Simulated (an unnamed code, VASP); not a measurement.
Lu: VASP beside the unnamed code

```
Lu
1.0
     3.38239    0.00000    0.00000
    -1.69120    2.92924    0.00000
     0.00000    0.00000    5.25241
Lu
2
Direct
  0.33333 0.66667 0.25000
  0.66667 0.33333 0.75000
```

Alike in both runs: task single point; functional LDA; k mesh 4 × 4 × 2; occupations fermi-dirac, width 0.1 eV; no spin polarisation.

|  | VASP | unnamed code |
| --- | --- | --- |
| version | VASP 6.6.1 | unnamed code |
| potentials or method | VASP PAW PBE potentials, release 64 (Lu) | plane waves (420 eV) with PAW, scalar-relativistic |
| plane-wave cutoff (eV) | 520 | 420 |
| valence electrons in the cell | 50 | 50 |

|  | VASP | unnamed code | unnamed code less VASP |
| --- | --- | --- | --- |
| pressure (GPa) | 1.6 | 1.3 | -0.30 |
| traceless stress, the component that is largest in VASP (GPa) | 0.83 | 0.84 | +0.011 |

VASP's potentials were made for PBE, not for LDA, and the unnamed code warns of the same on its side. LDA's correlation is that of Perdew and Zunger in VASP and of Perdew and Wang (1992) in the unnamed code.

The k mesh is coarse, so the values compare programs but aren't converged. Neither program's run includes spin-orbit coupling.

Run times:

|  | VASP | unnamed code |
| --- | --- | --- |
| wall time | not given | 0.44 s |
| run on | 1 core | 2 threads |
| processor | Intel Xeon Platinum 8488C (Sapphire Rapids) | AMD EPYC 9R45 (Zen 5) |
| launch command | `mpirun -np 1 vasp_std > vasp.out` | `dft run input.yaml --threads 2 --pin off --max-ram 5120MiB --backend cpu --events-out ev --progress --plain --runs-dir out` |

Each time is that of a single run on a shared host, so it is rough. A time includes anything else that the run computed. The unnamed code was a development build.
